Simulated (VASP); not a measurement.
Wanted: the native input for a VASP 6.6.1 run.

| Quantity | Value |
| --- | --- |
| Task | single point |
| Functional | LDA |
| Potentials or basis | VASP PAW LDA potentials, release 64 (Ga_d, N) |
| Cutoff | 520 eV |
| k mesh | 12 × 12 × 1 |
| Occupations | gaussian, width 0.02 eV |
| Spin | no spin polarisation |
| Dipole correction | yes |
| Further INCAR settings | ALGO = Normal; EDIFF = 1e-06; NBANDS = 16; NELMDL = -8 |

The structure of GaN lies in POSCAR:

```
GaN
1.0
    3.2820000000      0.0000000000      0.0000000000
   -1.6410000000      2.8422953752      0.0000000000
    0.0000000000      0.0000000000     28.0000000000
Ga N
1 1
Direct
    0.3333333333      0.6666666667      0.5025535714
    0.6666666667      0.3333333333      0.4974464286
```

The input as run:

INCAR

```
PREC = Accurate
ENCUT = 520
EDIFF = 1E-6
ISMEAR = 0
SIGMA = 0.02
LREAL = False
LASPH = True
NELM = 120
ALGO = Normal
ISIF = 2
LWAVE = False
LCHARG = False
LDIPOL = True
IDIPOL = 3
DIPOL = 0.5 0.5 0.500
NBANDS = 16
GGA_COMPAT = False
NELMDL = -8
```

KPOINTS

```
Automatic mesh
0
Gamma
  12 12 1
```

Potentials or basis: VASP PAW LDA potentials, release 64 (Ga_d, N).

Launch:

```bash
$ cat potpaw_LDA.64/Ga_d/POTCAR potpaw_LDA.64/N/POTCAR > POTCAR
$ mpirun -np 1 vasp_std > vasp.out
```

It gave:

| Property | Result |
| --- | --- |
| Largest force | 0.664 eV/Å |
| Band gap on the k mesh | 1.72 eV (least direct gap 2.18 eV) |

Run time: 2 min on 1 thread of Intel(R) Xeon(R) Processor (Emerald Rapids) (shared host), peak memory 0.3 GiB.
